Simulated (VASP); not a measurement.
A run of VASP 6.6.1:

POSCAR

```
Li3Al2
1.0
    2.1404387947      1.2357829653      4.5439454476
   -2.1404387947      1.2357829653      4.5439454476
    0.0000000000     -2.4715659305      4.5439454476
Li Al
3 2
Direct
    0.5977900000      0.5977900000      0.5977900000
    0.4022100000      0.4022100000      0.4022100000
    0.0000000000      0.0000000000      0.0000000000
    0.1963520000      0.1963520000      0.1963520000
    0.8036480000      0.8036480000      0.8036480000
```

The input INCAR.step1:

```
SYSTEM = Li3Al2
PREC = Accurate
ENCUT = 520
ISMEAR = -1
SIGMA = 0.1
LREAL = .False.
LASPH = .True.
NELM = 100
NBANDS = 16
GGA = PE
ALGO = Normal
EDIFF = 1E-4
LWAVE = .True.
LCHARG = .False.
```

The input INCAR.step2:

```
SYSTEM = Li3Al2
PREC = Accurate
ENCUT = 520
EDIFF = 1E-6
ISMEAR = -1
SIGMA = 0.1
LREAL = .False.
LASPH = .True.
NELM = 100
ALGO = Normal
ISIF = 2
LWAVE = .False.
LCHARG = .True.
METAGGA = R2SCAN
LMIXTAU = .True.
LELF = .True.
LVHAR = .True.
NBANDS = 16
ISTART = 1
```

Contents of KPOINTS:

```
Automatic mesh
0
Gamma
  6 6 6
  0 0 0
```

Potentials or basis: VASP PAW PBE potentials, release 64 (Li_sv, Al).

The run is started by

```bash
$ cat potpaw_PBE.64/Li_sv/POTCAR potpaw_PBE.64/Al/POTCAR > POTCAR
$ cp INCAR.step1 INCAR
$ mpirun -np 1 vasp_std > vasp.out
$ cp INCAR.step2 INCAR
$ mpirun -np 1 vasp_std > vasp.out
```

Hardware: 1 thread of Intel Xeon 8481C, on a shared host.

Question: How long does it take, and how much memory?

Answer: It took 2.3 min on 1 thread of Intel Xeon 8481C, on a shared host, peak memory 0.27 GiB. Counts: k points 32.
